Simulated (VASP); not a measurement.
# CuO (Cccm) in VASP: further runs

CuO is run at these levels: PBE, PBEsol; tasks: single point, relaxation of cell and atoms.

All numbers are computed with VASP 6.6.1; they aren't measurements. Logs are shortened: lines on timing, memory, paths and dates and some standing lists are left out, and cuts for length are marked.

**1. The cell of the first run**

The structure is orthorhombic, space group Cccm (No. 66). The conventional cell has a = 2.910 Å, b = 4.739 Å, c = 5.175 Å, α = 90.00°, β = 90.00°, γ = 90.00°. Cu (site symmetry 2/m) has 4 O at 1.90 Å within 2.5 Å. Within 2.6 Å of O (site symmetry 222) lie 4 Cu at 1.90 Å and 2 O at 2.59 Å.

**2. Single point, PBE**

INCAR

```
SYSTEM = CuO
PREC = Accurate ; ENCUT = 1340
EDIFF = 1E-6 ; ISMEAR = -1
SIGMA = 0.05 ; LREAL = .False.
LASPH = .True. ; NELM = 120
ALGO = Normal ; ISIF = 2
LWAVE = .False. ; LCHARG = .True.
GGA = PE ; LELF = .True.
LVHAR = .True. ; NBANDS = 33
GGA_COMPAT = .False.
```

KPOINTS

```
regular mesh
0
Gamma
  9 9 5
  0 0 0
```

POSCAR

```
CuO
1.0
    1.4552470404     -2.3694801362      0.0000000000
    1.4552470404      2.3694801362      0.0000000000
    0.0000000000      0.0000000000      5.1751280640
Cu O
2 2
Direct
    0.5000000000      0.0000000000      0.0000000000
    0.0000000000      0.5000000000      0.5000000000
    0.5000000000      0.5000000000      0.2500000000
    0.5000000000      0.5000000000      0.7500000000
```

Potentials or basis: VASP PAW PBE potentials, release 64 (Cu_sv_GW, O_h).

Command:

```
> cat potpaw_PBE.64/Cu_sv_GW/POTCAR potpaw_PBE.64/O_h/POTCAR > POTCAR
> mpirun -np 1 vasp_std > vasp.out
```

OUTCAR:

```text
SYSTEM = CuO
   PREC = Accurate
   ENCUT = 1340
   EDIFF = 1E-6
   ISMEAR = -1
   LREAL = .False.
   LASPH = .True.
   NELM = 120
   ISIF = 2
   GGA = PE

 ion  position               nearest neighbor table
   1  0.500  0.000  0.000-   3 1.90   4 1.90   3 1.90   4 1.90
   2  0.000  0.500  0.500-   3 1.90   4 1.90   3 1.90   4 1.90
   3  0.500  0.500  0.250-   1 1.90   2 1.90   1 1.90   2 1.90
   4  0.500  0.500  0.750-   1 1.90   2 1.90   1 1.90   2 1.90

  LATTYP: Found a base centered orthorhombic cell.
 ALAT       =     2.9104940808
 B/A-ratio  =     1.6282322317
 C/A-ratio  =     1.7780926263

  Lattice vectors:

 A1 = (   1.4552470404,  -2.3694801362,   0.0000000000)
 A2 = (   1.4552470404,   2.3694801362,   0.0000000000)
 A3 = (   0.0000000000,   0.0000000000,   5.1751280640)

Analysis of symmetry for initial positions (statically):
=====================================================================
 Subroutine PRICEL returns:
 Original cell was already a primitive cell.

 Routine SETGRP: Setting up the symmetry group for a
 base centered orthorhombic supercell.

 Subroutine GETGRP returns: Found  8 space group operations
 (whereof  4 operations were pure point group operations)
 out of a pool of  8 trial point group operations.

The static configuration has the point symmetry C_2h.
 The point group associated with its full space group is D_2h.

Analysis of symmetry for dynamics (positions and initial velocities):
=====================================================================
 Subroutine PRICEL returns:
 Original cell was already a primitive cell.

 Routine SETGRP: Setting up the symmetry group for a
 base centered orthorhombic supercell.

 Subroutine GETGRP returns: Found  8 space group operations
 (whereof  4 operations were pure point group operations)
 out of a pool of  8 trial point group operations.

The dynamic configuration has the point symmetry C_2h.
 The point group associated with its full space group is D_2h.

 Subroutine INISYM returns: Found  8 space group operations
 (whereof  4 operations are pure point group operations),
 and found     1 'primitive' translations

----------------------------------------------------------------------------------------

                                     Primitive cell

  volume of cell :      35.6895

  direct lattice vectors                    reciprocal lattice vectors
     1.455247040 -2.369480136  0.000000000     0.343584275 -0.211016751  0.000000000
     1.455247040  2.369480136  0.000000000     0.343584275  0.211016751  0.000000000
     0.000000000  0.000000000  5.175128064     0.000000000  0.000000000  0.193231933

  length of vectors
     2.780679785  2.780679785  5.175128064     0.403209900  0.403209900  0.193231933

  position of ions in fractional coordinates (direct lattice)
     0.500000000  0.000000000  0.000000000
     0.000000000  0.500000000  0.500000000
     0.500000000  0.500000000  0.250000000
     0.500000000  0.500000000  0.750000000

  ion indices of the primitive-cell ions
   primitive index   ion index
                 1           1
                 2           2
                 3           3
                 4           4

----------------------------------------------------------------------------------------

 KPOINTS: regular mesh

Automatic generation of k-mesh.
 Grid dimensions read from file:
 generate k-points for:    9    9    5

 Generating k-lattice:

  Cartesian coordinates                     Fractional coordinates (reciprocal lattice)
     0.038176031 -0.023446306  0.000000000     0.111111111  0.000000000  0.000000000
     0.038176031  0.023446306  0.000000000     0.000000000  0.111111111  0.000000000
     0.000000000  0.000000000  0.038646387     0.000000000  0.000000000  0.200000000

  Length of vectors
     0.044801100  0.044801100  0.038646387

  Shift w.r.t. Gamma in fractional coordinates (k-lattice)
     0.000000000  0.000000000  0.000000000

 Subroutine IBZKPT returns following result:
 ===========================================

 Found     75 irreducible k-points:

 Following reciprocal coordinates:
            Coordinates               Weight
  0.000000  0.000000  0.000000      1.000000
  0.111111 -0.000000  0.000000      4.000000
  0.222222  0.000000  0.000000      4.000000
  0.333333  0.000000  0.000000      4.000000
  0.444444  0.000000  0.000000      4.000000
  0.111111  0.111111  0.000000      2.000000
[... 16 lines left out ...]
 -0.333333  0.333333  0.000000      2.000000
  0.444444  0.444444  0.000000      2.000000
 [... further k-points ...]
   k-points           NKPTS =     75   k-points in BZ     NKDIM =     75   number of bands    NBANDS=     33
   number of dos      NEDOS =    301   number of ions     NIONS =      4
   total plane-waves  NPLWV =  82944
   dimension x,y,z NGX =    36 NGY =   36 NGZ =   64
   dimension x,y,z NGXF=    72 NGYF=   72 NGZF=  128
   ions per type =               2   2
   NGX,Y,Z   is equivalent  to a cutoff of  21.52, 21.52, 20.56 a.u.
   NGXF,Y,Z  is equivalent  to a cutoff of  43.05, 43.05, 41.12 a.u.
 SYSTEM =  CuO
   PREC   = accura    normal or accurate (medium, high low for compatibility)
   ISTART =      0    job   : 0-new  1-cont  2-samecut
   ICHARG =      2    charge: 1-file 2-atom 10-const
   ISPIN  =      1    spin polarized calculation?
   LNONCOLLINEAR =      F non collinear calculations
   LSORBIT =      F    spin-orbit coupling
   LASPH  =      T    aspherical Exc in radial PAW
   ENCUT  = 1340.0 eV  98.49 Ry    9.92 a.u.   8.30  8.30 15.45*2*pi/ulx,y,z
   NELM   =    120;   NELMIN=  2; NELMDL= -5     # of ELM steps
   EDIFF  = 0.1E-05   stopping-criterion for ELM
   LREAL  =      F    real-space projection
   EDIFFG = 0.1E-04   stopping-criterion for IOM
   NSW    =      0    number of steps for IOM
   IBRION =     -1    ionic relax: 0-MD 1-quasi-New 2-CG
   NFREE  =      0    steps in history (QN), initial steepest desc. (CG)
   ISIF   =      2    stress and relaxation
   ISYM   =      2    0-nonsym 1-usesym 2-fastsym
   POTIM  = 0.5000    time-step for ionic-motion
   TEBEG  =    0.0;   TEEND  =   0.0 temperature during run
   PSTRESS=    0.0 pullay stress
   NELECT =      50.0000    total number of electrons
   NUPDOWN=      -1.0000    fix difference up-down
   EMIN   =  10.00;   EMAX   =-10.00  energy-range for DOS
   EFERMI =   0.00;   METHOD = LEGACY
   ISMEAR =    -1;   SIGMA  =   0.05  broadening in eV -4-tet -1-fermi 0-gaus
   EFERMI_NEDOS =   21; number of points for ismear=-14 and -15
   IALGO  =     38    algorithm
   IMIX   =      4    mixing-type and parameters
     AMIX     =   0.40;   BMIX     =  1.00
     AMIX_MAG =   1.60;   BMIX_MAG =  1.00
  volume/ion in A,a.u.               =       8.92        60.21
  Fermi-wavevector in a.u.,A,eV,Ry     =   1.831827  3.461652 45.655592  3.355591
  Thomas-Fermi vector in A             =   2.885999
   LORBIT       =      0    0 simple, 1 ext, 2 COOP (PROOUT), +10 PAW based schemes
   GGA     = PE    functional components
   LHFCALC =     F    Hartree Fock is set to
   AEXX    =    0.0000 exact exchange contribution
   IVDW    =     0    specifies the selected vdW correction
   LEPSILON=     F    determine dielectric tensor
   LRPA    =     F    only Hartree local field effects (RPA)
 non-spin polarized calculation
  energy-cutoff  :     1340.00
  volume of cell :       35.69
 maximum number of plane-waves:      4005
 NGX is ok and might be reduce to    36

 number of electron      49.9999994 magnetization

 Free energy of the ion-electron system (eV)
  ---------------------------------------------------
  ext. energy  EPLUGINS =         0.00000000
  ---------------------------------------------------
  free energy    TOTEN  =       -19.11174210 eV

  energy without entropy =      -19.09143053  energy(sigma->0) =      -19.10158632

 E-fermi :   7.8301     XC(G=0): -13.1279

 val. band max:        7.7962311062   @ k =  -0.4444   0.3333   0.4000
 cond. band min:       7.8542598467   @ k =  -0.2222   0.2222   0.2000
 fundamental gap:      0.0580287405
 Fermi energy:         7.8301233650

 k-point     1 :       0.0000    0.0000    0.0000
  band No.  band energies     occupation
      1    -105.1033      2.00000
      2    -105.1022      2.00000
      3     -62.6426      2.00000
      4     -62.6405      2.00000
      5     -62.5939      2.00000
      6     -62.5780      2.00000
[... 25 lines left out ...]
     32      26.4442      0.00000
     33      27.1621      0.00000

 k-point     2 :       0.1111   -0.0000    0.0000
  band No.  band energies     occupation
      1    -105.1030      2.00000
      2    -105.1021      2.00000
      3     -62.6450      2.00000
      4     -62.6418      2.00000
      5     -62.5931      2.00000
      6     -62.5781      2.00000
[... 25 lines left out ...]
     32      25.9780      0.00000
     33      26.4222      0.00000

 k-point     3 :       0.2222    0.0000    0.0000
  band No.  band energies     occupation
      1    -105.1024      2.00000
      2    -105.1016      2.00000
      3     -62.6525      2.00000
      4     -62.6435      2.00000
      5     -62.5908      2.00000
      6     -62.5785      2.00000
[... 25 lines left out ...]
     32      24.1696      0.00000
     33      24.3529      0.00000

 k-point     4 :       0.3333    0.0000    0.0000
  band No.  band energies     occupation
      1    -105.1016      2.00000
      2    -105.1010      2.00000
      3     -62.6613      2.00000
      4     -62.6452      2.00000
      5     -62.5876      2.00000
      6     -62.5796      2.00000
[... 25 lines left out ...]
     32      22.8820      0.00000
     33      23.9195      0.00000

 k-point     5 :       0.4444    0.0000    0.0000
  band No.  band energies     occupation
      1    -105.1010      2.00000
      2    -105.1007      2.00000
      3     -62.6671      2.00000
      4     -62.6464      2.00000
      5     -62.5844      2.00000
      6     -62.5814      2.00000
[... 604 lines left out ...]
 k-point    22 :      -0.4444    0.3333    0.0000
  band No.  band energies     occupation
      1    -105.1008      2.00000
      2    -105.0999      2.00000
      3     -62.6670      2.00000
      4     -62.6612      2.00000
      5     -62.5884      2.00000
      6     -62.5757      2.00000
[... 25 lines left out ...]
     32      21.5695      0.00000
     33      22.7403      0.00000

 k-point    23 :      -0.3333    0.3333    0.0000
  band No.  band energies     occupation
      1    -105.1012      2.00000
      2    -105.1003      2.00000
      3     -62.6627      2.00000
      4     -62.6592      2.00000
      5     -62.5896      2.00000
      6     -62.5757      2.00000
[... 25 lines left out ...]
     32      22.3802      0.00000
     33      23.3718      0.00000

 k-point    24 :       0.4444    0.4444    0.0000
  band No.  band energies     occupation
      1    -105.1005      2.00000
      2    -105.0996      2.00000
      3     -62.6689      2.00000
      4     -62.6651      2.00000
      5     -62.5877      2.00000
      6     -62.5754      2.00000
[... 25 lines left out ...]
     32      21.4655      0.00000
     33      22.1933      0.00000

 [... further k-points ...]
[... 5 lines left out ...]
  --------------------------------------------------------------------------------------
  -------------------------------------------------------------------------------------
  Total        6.5736413      6.6176689      6.6328069      0.0000000      0.0000000      0.0000000
  in kB      295.1044023    297.0808953    297.7604688      0.0000000      0.0000000      0.0000000
  external PRESSURE =     296.6485888 kB  Pullay stress =       0.0000000 kB

 VOLUME and BASIS-vectors are now :
 -----------------------------------------------------------------------------
  energy-cutoff  :     1340.00
  volume of cell :       35.69
      direct lattice vectors                 reciprocal lattice vectors
     1.455247040 -2.369480136  0.000000000     0.343584275 -0.211016751  0.000000000
     1.455247040  2.369480136  0.000000000     0.343584275  0.211016751  0.000000000
     0.000000000  0.000000000  5.175128064     0.000000000  0.000000000  0.193231933

 POSITION                                       TOTAL-FORCE (eV/Angst)
 -----------------------------------------------------------------------------------
      0.72762     -1.18474      0.00000        -0.000000     -0.000000     -0.000000
      0.72762      1.18474      2.58756         0.000000     -0.000000     -0.000000
      1.45525      0.00000      1.29378         0.000000      0.000000      0.000000
      1.45525      0.00000      3.88135         0.000000      0.000000     -0.000000
 -----------------------------------------------------------------------------------
    total drift:                                0.000000     -0.000000     -0.000000

  FREE ENERGIE OF THE ION-ELECTRON SYSTEM (eV)
  ---------------------------------------------------
  free  energy   TOTEN  =       -19.1117420991 eV

  energy  without entropy=      -19.0914305323  energy(sigma->0) =      -19.10158632
```

It took 3.7 min on 1 thread of Intel Xeon 6975P-C (Granite Rapids), shared host; peak memory 0.52 GiB.

What came out:

| Quantity | Value |
| --- | --- |
| Free energy | -19.1117 eV |
| Pressure | 29.7 GPa |
| Band gap on the k mesh | zero (bands 25 and 26 overlap by 0.47 eV) |

Stress tensor (GPa, compression positive):
```
29.51  0.00  0.00
 0.00 29.71  0.00
 0.00  0.00 29.78
```

Levels at points of the mesh, in eV from the Fermi level:
```tsv
k point	band 21	band 22	band 23	band 24	band 25	band 26	band 27	band 28	band 29	band 30
(0.00, 0.00, 0.00)	-2.96	-2.72	-2.41	-2.07	0.10	1.19	2.17	7.39	8.24	16.13
```

Caveat: the cell stands under pressure; semilocal functionals underestimate gaps, and a narrow one can read as zero; semilocal functionals often make such compounds metallic where correlation or magnetic order opens a gap, which also shifts bond lengths.

**3. Relaxation of cell and atoms, PBEsol, target pressure 20 GPa, at which the enthalpy is minimised**

This run uses another cell than the first one, of 11.05 Å³/atom.

INCAR

```
PREC = Accurate
ENCUT = 600
EDIFF = 1E-6
ISMEAR = -1
SIGMA = 0.05
LREAL = False
LASPH = True
NELM = 100
ALGO = Normal
ISIF = 3
LWAVE = False
LCHARG = False
GGA = PS
IBRION = 2
NSW = 80
EDIFFG = -0.02
PSTRESS = 200.0
```

KPOINTS

```
Automatic mesh
0
Gamma
  9 9 5
```

POSCAR

```
CuO
1.0
    1.9909680000     -2.1535500000      0.0000000000
    1.9909680000      2.1535500000      0.0000000000
    0.0000000000      0.0000000000      5.1559280000
Cu O
2 2
Direct
    0.5000000000      0.0000000000      0.0000000000
    0.0000000000      0.5000000000      0.5000000000
    0.5000000000      0.5000000000      0.2500000000
    0.5000000000      0.5000000000      0.7500000000
```

Potentials or basis: VASP PAW PBE potentials, release 64 (Cu, O).

Command:

```
> cat potpaw_PBE.64/Cu/POTCAR potpaw_PBE.64/O/POTCAR > POTCAR
> mpirun -np 1 vasp_std > vasp.out
```

Wall time 12 min (1 thread of Intel Xeon Platinum 8559C (Emerald Rapids), shared host); peak memory 0.23 GiB.

It converged, with:

```yaml
Free_energy: -21.0606 eV
Relaxed_volume: 9.03 Å³/atom
Relaxed_cell: a = 2.786 Å, b = 2.786 Å, c = 5.144 Å, α = 90.00°, β = 90.00°, γ = 115.23°
Space_group_after_relaxing_to_0.1_Å: Cccm (No. 66)
Energy_change_on_relaxing_the_run_minimises_the_enthalpy: +100.1 meV/atom
Ionic_steps: 32
Pressure_after_relaxing: 20.0 GPa
Band_gap_on_the_k_mesh: zero (bands 17 and 18 overlap by 0.50 eV)
```

Stress tensor (GPa, compression positive):
```
20.25  0.00  0.00
 0.00 19.69  0.00
 0.00  0.00 20.20
```

Step by step:
```tsv
step	energy change (eV)	largest force (eV/Å)	pressure (GPa)	volume (Å³)
1	0.0000	0.0000	-5.44	44.21
2	1.5209	0.0000	69.31	33.91
3	0.1699	0.0000	18.82	39.13
4	0.1853	0.0000	19.67	39.01
5	0.1979	0.0000	20.36	38.91
6	0.2015	0.0000	20.41	38.67
7	0.2760	0.0000	21.14	37.97
8	0.2393	0.0000	20.91	38.23
9	0.1941	0.0000	18.20	38.59
10	0.2188	0.0000	19.68	38.38
11	0.2184	0.0000	19.66	38.38
12	0.2171	0.0000	19.61	38.36
13	0.2158	0.0000	19.49	38.31
14	0.2187	0.0000	19.19	38.14
15	0.2601	0.0000	18.31	37.50
16	0.3040	0.0000	17.84	37.10
17	0.2728	0.0000	18.13	37.37
18	0.2748	0.0000	18.00	37.35
19	0.2811	0.0000	18.17	37.29
20	0.2951	0.0000	17.76	37.16
21	0.3299	0.0000	17.53	36.87
22	0.3103	0.0000	17.78	37.03
23	0.3198	0.0000	18.27	36.93
24	0.3503	0.0000	19.67	36.63
25	0.4193	0.0000	22.88	36.05
26	0.4168	0.0000	22.36	36.04
27	0.4159	0.0000	20.85	36.01
28	0.4161	0.0000	20.74	36.00
29	0.4075	0.0000	20.24	36.07
30	0.4046	0.0000	20.28	36.09
31	0.3989	0.0000	19.82	36.14
32	0.4003	0.0000	20.05	36.13
```

Final structure:
```yaml
crystal:
  lattice:
    - [1.49241, -2.35306, 0.00000]
    - [1.49241, 2.35306, 0.00000]
    - [0.00000, 0.00000, 5.14393]
  atoms:
    - { symbol: Cu, position: [0.50000, 0.00000, 0.00000] }
    - { symbol: Cu, position: [0.00000, 0.50000, 0.50000] }
    - { symbol: O, position: [0.50000, 0.50000, 0.25000] }
    - { symbol: O, position: [0.50000, 0.50000, 0.75000] }
```

Levels at points of the mesh, in eV from the Fermi level:
```csv
k point,band 13,band 14,band 15,band 16,band 17,band 18,band 19,band 20,band 21
"(0.00, 0.00, 0.00)",-2.94,-2.74,-2.44,-2.03,0.15,1.19,2.13,7.16,8.21
```

Caveat: the cell is relaxed towards a set pressure, so the run minimises the enthalpy, not the energy; the volume moved by over 15 % at a fixed basis, so the end points are rough; semilocal functionals underestimate gaps, and a narrow one can read as zero; the PAW data sets were made with another functional, which shifts forces and pressure a little; semilocal functionals often make such compounds metallic where correlation or magnetic order opens a gap, which also shifts bond lengths.

(Continued in part 2 of 2.)

The gap in the log of VASP goes by the Fermi energy; the results here count the filled bands.